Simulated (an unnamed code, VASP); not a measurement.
# HC12: VASP beside the unnamed code

Contents of INCAR:

```
SYSTEM = HC12
PREC = Accurate
ENCUT = 520
EDIFF = 1E-6
ISMEAR = 0
SIGMA = 0.05
LREAL = Auto
LASPH = .True.
NELM = 80
ALGO = Normal
ISIF = 2
LWAVE = .False.
LCHARG = .False.
LDIPOL = .True.
IDIPOL = 3
DIPOL = 0.5 0.5 0.291
GGA = CA
NBANDS = 68
```

KPOINTS

```
regular mesh
0
Gamma
  6 4 1
  0 0 0
```

Contents of POSCAR:

```
HC12
1.0
    4.8892663280      0.0000000000      0.0000000000
   -2.4446331640      6.7739291692      0.0000000000
    0.0000000000      0.0000000000     22.7684096771
C H
24 2
Direct
    0.4020794403      0.3041588806      0.1756820110
    0.4020794403      0.8041588805      0.1756820110
    0.9020794403      0.3041588806      0.1756820110
    0.9020794403      0.8041588805      0.1756820110
    0.1630408159      0.3260816317      0.2059829668
    0.1630408159      0.8260816317      0.2059829668
    0.6630408159      0.3260816317      0.2059829668
    0.6630408159      0.8260816317      0.2059829668
    0.1846395683      0.3692791367      0.2666259491
    0.1846395683      0.8692791367      0.2666259491
    0.6846395683      0.3692791367      0.2666259491
    0.6846395683      0.8692791367      0.2666259491
    0.4461625696      0.3923265051      0.2960492075
    0.4461625696      0.8923265051      0.2960492075
    0.9461625696      0.3923265051      0.2960492075
    0.9461625696      0.8923265051      0.2960492075
    0.4715644646      0.4431294558      0.3591099590
    0.4715644646      0.9431294558      0.3591099590
    0.9715644646      0.4431294558      0.3591099590
    0.9715644646      0.9431294558      0.3591099590
    0.2327030006      0.4654044969      0.3851129614
    0.2327030006      0.9654044969      0.3851129614
    0.7327030006      0.4654044969      0.3851129614
    0.7327030006      0.9654044969      0.3851129614
    0.2327030006      0.7814163725      0.4048771876
    0.2327030006      1.1493926212      0.4048771876
```

Input for the unnamed code:

```yaml
crystal:
  lattice:
    - [4.889266328, 0.0, 0.0]
    - [-2.444633164, 6.7739291692, 0.0]
    - [0.0, 0.0, 22.7684096771]
  atoms:
    - { symbol: C, position: [0.4020794403, 0.3041588806, 0.175682011] }
    - { symbol: C, position: [0.4020794403, 0.8041588805, 0.175682011] }
    - { symbol: C, position: [0.9020794403, 0.3041588806, 0.175682011] }
    - { symbol: C, position: [0.9020794403, 0.8041588805, 0.175682011] }
    - { symbol: C, position: [0.1630408159, 0.3260816317, 0.2059829668] }
    - { symbol: C, position: [0.1630408159, 0.8260816317, 0.2059829668] }
    - { symbol: C, position: [0.6630408159, 0.3260816317, 0.2059829668] }
    - { symbol: C, position: [0.6630408159, 0.8260816317, 0.2059829668] }
    - { symbol: C, position: [0.1846395683, 0.3692791367, 0.2666259491] }
    - { symbol: C, position: [0.1846395683, 0.8692791367, 0.2666259491] }
    - { symbol: C, position: [0.6846395683, 0.3692791367, 0.2666259491] }
    - { symbol: C, position: [0.6846395683, 0.8692791367, 0.2666259491] }
    - { symbol: C, position: [0.4461625696, 0.3923265051, 0.2960492075] }
    - { symbol: C, position: [0.4461625696, 0.8923265051, 0.2960492075] }
    - { symbol: C, position: [0.9461625696, 0.3923265051, 0.2960492075] }
    - { symbol: C, position: [0.9461625696, 0.8923265051, 0.2960492075] }
    - { symbol: C, position: [0.4715644646, 0.4431294558, 0.359109959] }
    - { symbol: C, position: [0.4715644646, 0.9431294558, 0.359109959] }
    - { symbol: C, position: [0.9715644646, 0.4431294558, 0.359109959] }
    - { symbol: C, position: [0.9715644646, 0.9431294558, 0.359109959] }
    - { symbol: C, position: [0.2327030006, 0.4654044969, 0.3851129614] }
    - { symbol: C, position: [0.2327030006, 0.9654044969, 0.3851129614] }
    - { symbol: C, position: [0.7327030006, 0.4654044969, 0.3851129614] }
    - { symbol: C, position: [0.7327030006, 0.9654044969, 0.3851129614] }
    - { symbol: H, position: [0.2327030006, 0.7814163725, 0.4048771876] }
    - { symbol: H, position: [0.2327030006, 1.1493926212, 0.4048771876] }
basis:
  ecutwfc: 420
kpoints:
  mp_grid: { grid: [6, 4, 1] }
hamiltonian:
  xc: lda
  pseudopotentials: { kind: paw, paw: { folder: soft_1 } }
scf:
  occupations: { method: gaussian, width: 0.05 }
output:
  forces: true
  eigenvalues: true
efield:
  axis: 3
  dipole_correction: true
  ramp_width: 0.04
```

Alike in both runs: task single point; functional LDA; k mesh 6 × 4 × 1; occupations gaussian, width 0.05 eV; no spin polarisation.

```csv
,VASP,unnamed code
version,VASP 6.6.1,unnamed code
potentials or method,"VASP PAW LDA potentials, release 64 (C, H), cutoff 520 eV","scalar-relativistic, plane waves, PAW"
valence electrons in the cell,98,98
```

VASP gave:

- gap on the k mesh at the Fermi level (eV): none
- rms of the force components (eV/Å): 1.413

Problem. Estimate the unnamed code's values.

Solution. gap on the k mesh at the Fermi level (eV): none; rms of the force components (eV/Å): 1.417.

LDA's correlation is that of Perdew and Zunger in VASP and of Perdew and Wang (1992) in the unnamed code. Atom by atom the forces differ by 0.022 eV/Å (rms over components). A gap of «none» marks a metal or a gap that the smearing closes.

Cost of the runs:

|  | VASP | unnamed code |
| --- | --- | --- |
| wall time | not given | 81 s |
| run on | 1 core | 2 threads |
| processor | Intel Xeon Platinum 8259CL (Skylake/Cascade Lake) | Arm Neoverse N1 |
| launch command | `mpirun -np 1 vasp_std > vasp.out` | `dft run input.yaml --threads 2 --pin off --max-ram 6144MiB --backend cpu --events-out ev --progress --plain --runs-dir out` |

Each run was timed once on a host shared with other jobs, which can slow it. A run may also have computed things that aren't shown. The unnamed code was a development build. These times show the scale of the cost.
